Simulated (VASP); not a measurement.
# InO2 (R-3m) in VASP: relaxation of cell and atoms with r2SCAN

Aim: the relaxation of cell and atoms of InO2 with r2SCAN.

Program: VASP 6.6.1. These are calculated values, not measurements. Logs are shortened: lines on timing, memory, paths and dates and some standing lists are left out, and cuts for length are marked.

## (1) The cell of the first run

The structure is trigonal, space group R-3m (No. 166). The conventional cell has a = 3.119 Å, b = 3.119 Å, c = 14.129 Å, α = 90.00°, β = 90.00°, γ = 120.00°. Within 2.8 Å of In (site symmetry -3m) lie 6 O at 2.15 Å. O (site symmetry 3m) has 3 In at 2.15 Å within 2.8 Å.

## (2) Relaxation of cell and atoms, r2SCAN, collinear spin, ferromagnetic start

POSCAR

```
InO2
1.0
    1.5594108891      0.9003262966      4.7098198025
   -1.5594108891      0.9003262966      4.7098198025
    0.0000000000     -1.8006525932      4.7098198025
In O
1 2
Direct
    0.0000000000      0.0000000000      0.0000000000
    0.7500000000      0.7500000000      0.7500000000
    0.2500000000      0.2500000000      0.2500000000
```

INCAR.step1

```
SYSTEM = InO2
ALGO = Normal
EDIFF = 1E-5
EDIFFG = -0.005
ENCUT = 660
GGA = PE
GGA_COMPAT = .FALSE.
IBRION = 2
ISIF = 3
ISMEAR = 0
ISPIN = 2
LASPH = .TRUE.
LCHARG = .FALSE.
LREAL = .FALSE.
LWAVE = .TRUE.
MAGMOM = 0 0.54 0.54
NELM = 200
NELMIN = 4
NSW = 100
PREC = Accurate
SIGMA = 0.1
```

INCAR.step2

```
SYSTEM = InO2
ALGO = Normal
EDIFF = 1E-7
EDIFFG = -0.04
ENCUT = 660
GGA_COMPAT = .FALSE.
IBRION = 2
ISIF = 3
ISMEAR = 0
ISPIN = 2
ISTART = 1
LASPH = .TRUE.
LCHARG = .FALSE.
LMIXTAU = .TRUE.
LORBIT = 11
LREAL = .FALSE.
LWAVE = .FALSE.
MAGMOM = 0 0.54 0.54
METAGGA = R2SCAN
NELM = 200
NELMIN = 4
NSW = 90
PREC = Accurate
SIGMA = 0.1
```

KPOINTS

```
k-points
0
G
  6 6 6
  0 0 0
```

Potentials or basis: VASP PAW PBE potentials, release 64 (In_d, O).

Launch:

```console
$ cat potpaw_PBE.64/In_d/POTCAR potpaw_PBE.64/O/POTCAR > POTCAR
$ cp INCAR.step1 INCAR
$ mpirun -np 1 vasp_std > vasp.out
$ cp INCAR.step2 INCAR
$ mpirun -np 1 vasp_std > vasp.out
```

OUTCAR:

```text
SYSTEM = InO2
   EDIFF = 1E-7
   EDIFFG = -0.04
   ENCUT = 660
   IBRION = 2
   ISIF = 3
   ISMEAR = 0
   ISPIN = 2
   ISTART = 1
   LASPH = .TRUE.
   LORBIT = 11
   LREAL = .FALSE.
   METAGGA = R2SCAN
   NELM = 200
   NELMIN = 4
   NSW = 90
   PREC = Accurate

 ion  position               nearest neighbor table
   1  0.000  0.000  0.000-   2 2.15   2 2.15   3 2.15   3 2.15   2 2.15   3 2.15
   2  0.750  0.750  0.750-   1 2.15   1 2.15   1 2.15
   3  0.250  0.250  0.250-   1 2.15   1 2.15   1 2.15

  LATTYP: Found a trigonal (rhomboedric) cell.
 ALAT       =     5.0422963353
 COS(alpha) =     0.8087090652

  Lattice vectors:

 A1 = (   1.5594108891,   0.9003262966,   4.7098198025)
 A2 = (  -1.5594108891,   0.9003262966,   4.7098198025)
 A3 = (   0.0000000000,  -1.8006525932,   4.7098198025)

Analysis of symmetry for initial positions (statically):
=====================================================================
 Subroutine PRICEL returns:
 Original cell was already a primitive cell.

 Routine SETGRP: Setting up the symmetry group for a
 trigonal (rhombohedral) supercell.

 Subroutine GETGRP returns: Found 12 space group operations
 (whereof 12 operations were pure point group operations)
 out of a pool of 12 trial point group operations.

The static configuration has the point symmetry D_3d.

Analysis of symmetry for dynamics (positions and initial velocities):
=====================================================================
 Subroutine PRICEL returns:
 Original cell was already a primitive cell.

 Routine SETGRP: Setting up the symmetry group for a
 trigonal (rhombohedral) supercell.

 Subroutine GETGRP returns: Found 12 space group operations
 (whereof 12 operations were pure point group operations)
 out of a pool of 12 trial point group operations.

The dynamic configuration has the point symmetry D_3d.

Analysis of structural, dynamic, and magnetic symmetry:
=====================================================================
 Subroutine PRICEL returns:
 Original cell was already a primitive cell.

 Routine SETGRP: Setting up the symmetry group for a
 trigonal (rhombohedral) supercell.

 Subroutine GETGRP returns: Found 12 space group operations
 (whereof 12 operations were pure point group operations)
 out of a pool of 12 trial point group operations.

The overall configuration has the point symmetry D_3d.

 Subroutine INISYM returns: Found 12 space group operations
 (whereof 12 operations are pure point group operations),
 and found     1 'primitive' translations

----------------------------------------------------------------------------------------

                                     Primitive cell

  volume of cell :      39.6749

  direct lattice vectors                    reciprocal lattice vectors
     1.559410889  0.900326297  4.709819803     0.320633903  0.185118070  0.070774116
    -1.559410889  0.900326297  4.709819803    -0.320633903  0.185118070  0.070774116
     0.000000000 -1.800652593  4.709819803     0.000000000 -0.370236141  0.070774116

  length of vectors
     5.042296335  5.042296335  5.042296335     0.376940016  0.376940016  0.376940016

  position of ions in fractional coordinates (direct lattice)
     0.000000000  0.000000000  0.000000000
     0.750000000  0.750000000  0.750000000
     0.250000000  0.250000000  0.250000000

  ion indices of the primitive-cell ions
   primitive index   ion index
                 1           1
                 2           2
                 3           3

----------------------------------------------------------------------------------------

 KPOINTS: k-points

Automatic generation of k-mesh.
 Grid dimensions read from file:
 generate k-points for:    6    6    6

 Generating k-lattice:

  Cartesian coordinates                     Fractional coordinates (reciprocal lattice)
     0.053438984  0.030853012  0.011795686     0.166666667  0.000000000  0.000000000
    -0.053438984  0.030853012  0.011795686     0.000000000  0.166666667  0.000000000
     0.000000000 -0.061706023  0.011795686     0.000000000  0.000000000  0.166666667

  Length of vectors
     0.062823336  0.062823336  0.062823336

  Shift w.r.t. Gamma in fractional coordinates (k-lattice)
     0.000000000  0.000000000  0.000000000

 Subroutine IBZKPT returns following result:
 ===========================================

 Found     32 irreducible k-points:

 Following reciprocal coordinates:
            Coordinates               Weight
  0.000000  0.000000  0.000000      1.000000
  0.166667 -0.000000 -0.000000      6.000000
  0.333333 -0.000000  0.000000      6.000000
  0.500000 -0.000000 -0.000000      3.000000
  0.166667  0.166667 -0.000000      6.000000
  0.333333  0.166667  0.000000     12.000000
[... 16 lines left out ...]
  0.500000  0.500000  0.166667      6.000000
 -0.333333  0.500000  0.166667     12.000000
 [... further k-points ...]
   k-points           NKPTS =     32   k-points in BZ     NKDIM =     32   number of bands    NBANDS=     17
   number of dos      NEDOS =    301   number of ions     NIONS =      3
   total plane-waves  NPLWV =  74088
   dimension x,y,z NGX =    42 NGY =   42 NGZ =   42
   dimension x,y,z NGXF=    84 NGYF=   84 NGZF=   84
   ions per type =               1   2
   NGX,Y,Z   is equivalent  to a cutoff of  13.85, 13.85, 13.85 a.u.
   NGXF,Y,Z  is equivalent  to a cutoff of  27.70, 27.70, 27.70 a.u.
 SYSTEM =  InO2
   PREC   = accura    normal or accurate (medium, high low for compatibility)
   ISTART =      1    job   : 0-new  1-cont  2-samecut
   ICHARG =      0    charge: 1-file 2-atom 10-const
   ISPIN  =      2    spin polarized calculation?
   LNONCOLLINEAR =      F non collinear calculations
   LSORBIT =      F    spin-orbit coupling
   LASPH  =      T    aspherical Exc in radial PAW
   ENCUT  =  660.0 eV  48.51 Ry    6.96 a.u.  10.56 10.56 10.56*2*pi/ulx,y,z
   NELM   =    200;   NELMIN=  4; NELMDL=  0     # of ELM steps
   EDIFF  = 0.1E-06   stopping-criterion for ELM
   LREAL  =      F    real-space projection
   EDIFFG = -.4E-01   stopping-criterion for IOM
   NSW    =     90    number of steps for IOM
   IBRION =      2    ionic relax: 0-MD 1-quasi-New 2-CG
   NFREE  =      1    steps in history (QN), initial steepest desc. (CG)
   ISIF   =      3    stress and relaxation
   ISYM   =      2    0-nonsym 1-usesym 2-fastsym
   POTIM  = 0.5000    time-step for ionic-motion
   TEBEG  =    0.0;   TEEND  =   0.0 temperature during run
   PSTRESS=    0.0 pullay stress
   NELECT =      25.0000    total number of electrons
   NUPDOWN=      -1.0000    fix difference up-down
   EMIN   =  10.00;   EMAX   =-10.00  energy-range for DOS
   EFERMI =   0.00;   METHOD = LEGACY
   ISMEAR =     0;   SIGMA  =   0.10  broadening in eV -4-tet -1-fermi 0-gaus
   EFERMI_NEDOS =   21; number of points for ismear=-14 and -15
   IALGO  =     38    algorithm
   IMIX   =      4    mixing-type and parameters
     AMIX     =   0.40;   BMIX     =  1.00
     AMIX_MAG =   1.60;   BMIX_MAG =  1.00
  volume/ion in A,a.u.               =      13.22        89.25
  Fermi-wavevector in a.u.,A,eV,Ry     =   1.403512  2.652253 26.801384  1.969846
  Thomas-Fermi vector in A             =   2.526167
   LORBIT       =     11    0 simple, 1 ext, 2 COOP (PROOUT), +10 PAW based schemes
   METAGGA = R2SCAN    functional components
   LHFCALC =     F    Hartree Fock is set to
   AEXX    =    0.0000 exact exchange contribution
   IVDW    =     0    specifies the selected vdW correction
   LEPSILON=     F    determine dielectric tensor
   LRPA    =     F    only Hartree local field effects (RPA)
 conjugate gradient relaxation of ions
 spin polarized calculation
 Gauss-broadening in eV      SIGMA  =   0.10
  energy-cutoff  :      660.00
  volume of cell :       39.67
 maximum number of plane-waves:      1553
   NGX = 21   NGY = 21   NGZ = 21

--------------------------------------- Ionic step        1  -------------------------------------------

 number of electron      25.0000001 magnetization       1.0000001

 Free energy of the ion-electron system (eV)
  ---------------------------------------------------
  ext. energy  EPLUGINS =         0.00000000
  ---------------------------------------------------
  free energy    TOTEN  =       -37.02049782 eV

  energy without entropy =      -37.00492708  energy(sigma->0) =      -37.01271245

------------------------ aborting loop because EDIFF is reached ----------------------------------------

  FORCE on cell =-STRESS in cart. coord.  units (eV):
  Direction    XX          YY          ZZ          XY          YZ          ZX
  --------------------------------------------------------------------------------------
  -------------------------------------------------------------------------------------
  Total        3.7729439      3.7729439     -2.5694957      0.0000000     -0.0000000      0.0000000
  in kB      152.3613757    152.3613757   -103.7629812      0.0000000     -0.0000000      0.0000000
  external PRESSURE =      66.9865901 kB  Pullay stress =       0.0000000 kB
[... 92 lines left out ...]
  FREE ENERGIE OF THE ION-ELECTRON SYSTEM (eV)
  ---------------------------------------------------
  free  energy   TOTEN  =       -37.4412486639 eV

  energy  without entropy=      -37.4330225014  energy(sigma->0) =      -37.43713558

[... ionic steps 4 to 22 ...]

--------------------------------------- Ionic step       23  -------------------------------------------

 number of electron      25.0000001 magnetization       1.0000000

------------------------ aborting loop because EDIFF is reached ----------------------------------------
[... 69 lines left out ...]
--------------------------------------- Ionic step       25  -------------------------------------------

 number of electron      25.0000001 magnetization       1.0000000

 Free energy of the ion-electron system (eV)
  ---------------------------------------------------
  ext. energy  EPLUGINS =         0.00000000
  ---------------------------------------------------
  free energy    TOTEN  =       -37.87152284 eV

  energy without entropy =      -37.86207682  energy(sigma->0) =      -37.86679983

 E-fermi :   5.3426     XC(G=0): -12.0212

 val. band max:        5.2972748813   @ k =   0.5000   0.3333   0.0000
 cond. band min:       5.3856621413   @ k =  -0.3333   0.1667  -0.0000
 fundamental gap:      0.0883872600
 Fermi energy:         5.3425501511

 spin component 1

 k-point     1 :       0.0000    0.0000    0.0000
  band No.  band energies     occupation
      1     -14.6903      1.00000
      2     -11.9660      1.00000
      3      -7.9265      1.00000
      4      -7.9200      1.00000
      5      -7.9200      1.00000
      6      -7.4705      1.00000
[... 459 lines left out ...]
      6      -7.3563      1.00000
[... 9 lines left out ...]
     16      15.7575      0.00000
     17      18.0322      0.00000

 [... further k-points ...]

 spin component 2

 k-point     1 :       0.0000    0.0000    0.0000
  band No.  band energies     occupation
      1     -13.7998      1.00000
      2     -10.7778      1.00000
      3      -7.8998      1.00000
      4      -7.8945      1.00000
      5      -7.8945      1.00000
      6      -7.4907      1.00000
[... 501 lines left out ...]
  FREE ENERGIE OF THE ION-ELECTRON SYSTEM (eV)
  ---------------------------------------------------
  free  energy   TOTEN  =       -37.8715228439 eV

  energy  without entropy=      -37.8620768246  energy(sigma->0) =      -37.86679983

 reached required accuracy - stopping structural energy minimisation

 total charge

# of ion       s       p       d       tot
------------------------------------------
    1        0.579   0.610  10.048  11.237
    2        1.591   3.361   0.000   4.952
    3        1.591   3.361   0.000   4.952
--------------------------------------------------
tot          3.761   7.332  10.048  21.142

 magnetization (x)

# of ion       s       p       d       tot
------------------------------------------
    1       -0.039  -0.038   0.017  -0.060
    2        0.006   0.469   0.000   0.475
    3        0.006   0.469   0.000   0.475
--------------------------------------------------
tot         -0.027   0.900   0.017   0.890
```

It took 1.6 h on 1 thread of Intel Xeon 6975P-C (Granite Rapids), shared host; peak memory 0.43 GiB.

What came out:

* Free energy: -37.8715 eV
* Relaxed volume: 11.83 Å³/atom
* Relaxed cell: a = 3.679 Å, b = 3.679 Å, c = 3.679 Å, α = 60.37°, β = 60.37°, γ = 60.37°
* Space group after relaxing (to 0.1 Å): Fm-3m (No. 225)
* Pressure after relaxing: -0.2 GPa
* Largest force after relaxing: 0.036 eV/Å
* Band gap on the k mesh: zero (filled and empty bands overlap)
* Net moment: 1.00 μB per cell
* Site moments: In -0.06; O +0.47 μB
* Valence electrons inside the program's atomic spheres: In 11.24; O 4.95

Forces on the atoms (eV/Å):
```
In   0.000  0.000  0.000
O    0.000  0.000 -0.036
O    0.000  0.000  0.036
```

Final structure:
```
In O
1.0
     1.84973    1.06794    2.99534
    -1.84973    1.06794    2.99534
     0.00000   -2.13588    2.99534
In O
1 2
Direct
  0.00000 0.00000 0.00000
  0.75003 0.75003 0.75003
  0.24997 0.24997 0.24997
```

Caveat: the k points lie up to 0.35 Å⁻¹ apart in the final cell, too coarse for converged energies and pressures of a metal; a cell axis changed by over 15 % at a fixed basis, so the end point is rough; the PAW data sets were made with another functional, which shifts forces and pressure a little; spin-orbit coupling is left out, which moves the levels of the heavy elements.

The gap in the log of VASP goes by the Fermi energy; the results here count the filled bands.